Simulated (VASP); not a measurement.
# Cr (P6/mmm) in VASP: a series of runs, part 2 of 2

VASP 6.6.1.

## 3. Single point, r2SCAN (10.66 Å³/atom)

This run uses another cell than the first one, of 10.66 Å³/atom.

POSCAR

```
Cr
1.0
    4.0903593276      0.0000000000      0.0000000000
   -2.0451796638      3.5423550883      0.0000000000
    0.0000000000      0.0000000000      2.2070381233
Cr
3
Direct
    0.0000000000      1.0000000000      0.0000000000
    0.3333333333      0.6666666667      0.5000000000
    0.6666666667      0.3333333333      0.5000000000
```

INCAR.step1

```
SYSTEM = Cr
ALGO = Normal
EDIFF = 1E-5
ENCUT = 770
GGA = PE
GGA_COMPAT = .False.
ISMEAR = -1
LASPH = .True.
LCHARG = .False.
LREAL = .False.
LWAVE = .True.
NBANDS = 28
NELM = 120
PREC = Accurate
SIGMA = 0.1
```

INCAR.step2

```
SYSTEM = Cr
ALGO = Normal
EDIFF = 1E-6
ENCUT = 770
GGA_COMPAT = .False.
ISIF = 2
ISMEAR = -1
ISTART = 1
LASPH = .True.
LCHARG = .False.
LMIXTAU = .True.
LREAL = .False.
LWAVE = .False.
METAGGA = R2SCAN
NBANDS = 28
NELM = 120
PREC = Accurate
SIGMA = 0.1
```

KPOINTS

```
k-points
0
Gamma
  10 10 15
  0 0 0
```

Potentials or basis: VASP PAW PBE potentials, release 64 (Cr_sv).

On the command line:

```
cat potpaw_PBE.64/Cr_sv/POTCAR > POTCAR
cp INCAR.step1 INCAR
mpirun -np 1 vasp_std > vasp.out
cp INCAR.step2 INCAR
mpirun -np 1 vasp_std > vasp.out
```

OUTCAR:

```text
SYSTEM = Cr
   EDIFF = 1E-6
   ENCUT = 770
   ISIF = 2
   ISMEAR = -1
   ISTART = 1
   LASPH = .True.
   LREAL = .False.
   METAGGA = R2SCAN
   NELM = 120
   PREC = Accurate

 ion  position               nearest neighbor table
   1  0.000  0.000  0.000-   2 2.61   3 2.61   2 2.61   3 2.61   2 2.61   2 2.61   3 2.61   3 2.61
                             3 2.61   3 2.61   2 2.61   2 2.61
   2  0.333  0.667  0.500-   3 2.36   3 2.36   3 2.36   1 2.61   1 2.61   1 2.61   1 2.61   1 2.61
                             1 2.61
   3  0.667  0.333  0.500-   2 2.36   2 2.36   2 2.36   1 2.61   1 2.61   1 2.61   1 2.61   1 2.61
                             1 2.61

  LATTYP: Found a hexagonal cell.
[... 942 lines left out ...]
  --------------------------------------------------------------------------------------
  -------------------------------------------------------------------------------------
  Total        4.7267429      4.7267429      5.1876738      0.0000000     -0.0000000      0.0000000
  in kB      236.8149796    236.8149796    259.9081246      0.0000000     -0.0000000      0.0000000
  external PRESSURE =     244.5126946 kB  Pullay stress =       0.0000000 kB

 VOLUME and BASIS-vectors are now :
 -----------------------------------------------------------------------------
  energy-cutoff  :      770.00
  volume of cell :       31.98
      direct lattice vectors                 reciprocal lattice vectors
     4.090359328  0.000000000  0.000000000     0.244477299  0.141149034  0.000000000
    -2.045179664  3.542355088  0.000000000     0.000000000  0.282298069  0.000000000
     0.000000000  0.000000000  2.207038123     0.000000000  0.000000000  0.453095934

 POSITION                                       TOTAL-FORCE (eV/Angst)
 -----------------------------------------------------------------------------------
      0.00000      0.00000      0.00000        -0.000000      0.000000      0.000000
     -0.00000      2.36157      1.10352         0.000000      0.000000      0.000000
      2.04518      1.18079      1.10352        -0.000000      0.000000     -0.000000
 -----------------------------------------------------------------------------------
    total drift:                                0.000000      0.000000      0.000000

  FREE ENERGIE OF THE ION-ELECTRON SYSTEM (eV)
  ---------------------------------------------------
  free  energy   TOTEN  =       -43.3041263306 eV

  energy  without entropy=      -43.1676359249  energy(sigma->0) =      -43.23588113
```

OSZICAR.step1:

```text
N       E                     dE             d eps       ncg     rms          rms(c)
DAV:   1     0.104762906720E+04    0.10476E+04   -0.27629E+04  7288   0.544E+03
DAV:   2     0.729113067498E+02   -0.97472E+03   -0.95809E+03  7288   0.110E+03
DAV:   3    -0.165506835178E+02   -0.89462E+02   -0.85834E+02  8160   0.417E+02
DAV:   4    -0.279490478425E+02   -0.11398E+02   -0.11090E+02 11236   0.122E+02
DAV:   5    -0.306511066425E+02   -0.27021E+01   -0.26933E+01 11412   0.377E+01    0.257E+01
DAV:   6    -0.272513469120E+02    0.33998E+01   -0.27734E+01 11580   0.895E+01    0.552E+00
DAV:   7    -0.275445523552E+02   -0.29321E+00   -0.29177E+00 12396   0.207E+01    0.528E+00
DAV:   8    -0.275223287398E+02    0.22224E-01   -0.10277E+00 12376   0.148E+01    0.388E+00
DAV:   9    -0.275626504196E+02   -0.40322E-01   -0.34500E-01 12420   0.929E+00    0.852E-01
DAV:  10    -0.275596772197E+02    0.29732E-02   -0.55665E-02 12316   0.440E+00    0.199E-01
DAV:  11    -0.275598634890E+02   -0.18627E-03   -0.53878E-03 10208   0.807E-01    0.169E-01
DAV:  12    -0.275598116719E+02    0.51817E-04   -0.11719E-03 12152   0.281E-01    0.661E-02
DAV:  13    -0.275597909889E+02    0.20683E-04   -0.18528E-04  8948   0.157E-01    0.122E-02
DAV:  14    -0.275597935949E+02   -0.26061E-05   -0.33973E-05  5996   0.535E-02
   1 F= -.27559794E+02 E0= -.27488769E+02  d E =-.142050E+00
```

It took 14 min on 1 thread of Intel Xeon Platinum 8175M at 2.50GHz (Skylake/Cascade Lake), shared host; peak memory 0.27 GiB.

Results:

```yaml
Free_energy: -43.3041 eV
Pressure: 24.5 GPa
Band_gap_on_the_k_mesh: zero (bands 21 and 22 overlap by 0.79 eV)
```

Levels at points of the mesh, in eV from the Fermi level:
| k point | band 18 | band 19 | band 20 | band 21 | band 22 | band 23 | band 24 | band 25 |
| --- | --- | --- | --- | --- | --- | --- | --- | --- |
| (0.00, 0.00, 0.00) | -2.54 | -2.54 | -2.30 | -0.41 | -0.41 | 1.68 | 1.68 | 1.75 |
| (0.50, 0.00, 0.00) | -2.44 | -2.26 | -2.01 | 0.38 | 1.01 | 1.63 | 1.84 | 1.91 |

Caveat: the cell stands under pressure; the PAW data sets were made with another functional, which shifts forces and pressure a little; the run has no spin polarisation. Spin polarisation is off, so any magnetic state and its effect on volume and gap are missing.

## 4. Single point, r2SCAN (12.51 Å³/atom)

This run uses another cell than the first one, of 12.51 Å³/atom.

POSCAR

```
Cr
1.0
    4.3149268478      0.0000000000      0.0000000000
   -2.1574634239      3.7368362657      0.0000000000
    0.0000000000      0.0000000000      2.3282081817
Cr
3
Direct
    0.0000000000      1.0000000000      0.0000000000
    0.3333333333      0.6666666667      0.5000000000
    0.6666666667      0.3333333333      0.5000000000
```

INCAR.step1

```
SYSTEM = Cr
  PREC = Accurate
  ENCUT = 770
  ISMEAR = -1
  SIGMA = 0.1
  LREAL = .False.
  LASPH = .True.
  NELM = 120
  NBANDS = 28
  GGA = PE
  ALGO = Normal
  EDIFF = 1E-5
  LWAVE = .True.
  LCHARG = .False.
  GGA_COMPAT = .False.
```

INCAR.step2

```
SYSTEM = Cr
  PREC = Accurate
  ENCUT = 770
  EDIFF = 1E-6
  ISMEAR = -1
  SIGMA = 0.1
  LREAL = .False.
  LASPH = .True.
  NELM = 120
  ALGO = Normal
  ISIF = 2
  LWAVE = .False.
  LCHARG = .False.
  METAGGA = R2SCAN
  LMIXTAU = .True.
  NBANDS = 28
  ISTART = 1
  GGA_COMPAT = .False.
```

KPOINTS

```
Automatic mesh
0
Gamma
  10 10 15
  0 0 0
```

On the command line:

```
cat potpaw_PBE.64/Cr_sv/POTCAR > POTCAR
cp INCAR.step1 INCAR
mpirun -np 1 vasp_std > vasp.out
cp INCAR.step2 INCAR
mpirun -np 1 vasp_std > vasp.out
```

Wall time 12 min (1 thread of Intel Xeon Platinum 8259CL at 2.50GHz (Skylake/Cascade Lake), shared host); peak memory 0.3 GiB.

The run converged. Its results:

| Item | Value |
| --- | --- |
| Free energy | -43.3330 eV |
| Pressure | -17.3 GPa |
| Band gap on the k mesh | zero (bands 21 and 22 overlap by 0.51 eV) |

Levels at points of the mesh, in eV from the Fermi level:
| k point | band 19 | band 20 | band 21 | band 22 | band 23 | band 24 |
| --- | --- | --- | --- | --- | --- | --- |
| (0.00, 0.00, 0.00) | -2.16 | -1.92 | -0.29 | -0.29 | 1.43 | 1.43 |
| (0.50, 0.00, 0.00) | -1.90 | -1.57 | 0.05 | 0.90 | 1.29 | 1.55 |

Caveat: the cell stands under tension; the PAW data sets were made with another functional, which shifts forces and pressure a little; the run has no spin polarisation.

## 5. Overview

| cell | gap on the mesh (eV) | pressure (GPa) |
| --- | --- | --- |
| a = 4.206, b = 4.206, c = 2.269 Å, angles 90.0, 90.0, 120.0°, 3 atoms | none | -0.7 |
| a = 4.090, b = 4.090, c = 2.207 Å, angles 90.0, 90.0, 120.0°, 3 atoms | none | 24.5 |
| a = 4.315, b = 4.315, c = 2.328 Å, angles 90.0, 90.0, 120.0°, 3 atoms | none | -17.3 |

Alike in all rows: task single point; level r2SCAN; potentials or basis VASP PAW PBE potentials, release 64 (Cr_sv); no spin polarisation; k mesh 10 × 10 × 15; cutoff (eV) 770; smearing fermi-dirac 0.1 eV.

Caveats: the PAW data sets were made with another functional, which shifts forces and pressure a little; the run has no spin polarisation; the cell stands under pressure (at least some runs); the cell stands under tension (at least some runs).

Total energies depend on the potentials used, so only differences within one code and one set of settings carry meaning.
